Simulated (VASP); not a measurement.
A run of VASP 6.6.1 is set up as follows.

Contents of INCAR:

```
SYSTEM = TiAl3
PREC = Accurate
ENCUT = 520
EDIFF = 1E-6
ISMEAR = 0
SIGMA = 0.15
LREAL = .FALSE.
LASPH = .TRUE.
NELM = 80
ALGO = Fast
ISIF = 2
LWAVE = .FALSE.
LCHARG = .FALSE.
GGA = PE
NBANDS = 18
```

The input KPOINTS:

```
regular mesh
0
G
  14 14 14
  0 0 0
```

File POSCAR:

```
TiAl3
1.0
   -1.9225789803      1.9931376289      4.3111351100
    1.9225789803     -1.9931376289      4.3111351100
    1.9225789803      1.9931376289     -4.3111351100
Ti Al
1 3
Direct
    0.0000000000      0.0000000000      0.0000000000
    0.5000000000      0.5000000000      0.0000000000
    0.7500000000      0.2500000000      0.5000000000
    0.2500000000      0.7500000000      0.5000000000
```

Potentials or basis: VASP PAW PBE potentials, release 64 (Ti_sv, Al).

Launch:

```bash
$ cat potpaw_PBE.64/Ti_sv/POTCAR potpaw_PBE.64/Al/POTCAR > POTCAR
$ mpirun -np 1 vasp_std > vasp.out
```

(1) What does it give for the pressure?

(2) Predict the largest force.

(3) What does it give for the band gap on the k mesh?

## Answers

(1) -3.6 GPa.

(2) 0.018 eV/Å.

(3) zero (an odd number of electrons rules out a gap without spin polarisation).

Caveat: the cell differs from its parent crystal (normal strain along x +0.0000, normal strain along y +0.0367); the stress differs along the axes, from -7 to -1 GPa.

Time and hardware: the PBE single point behind this (4 atoms in its input) took 15 min on one MPI rank of Intel Xeon 6975P-C (Granite Rapids). The host was shared with other jobs.
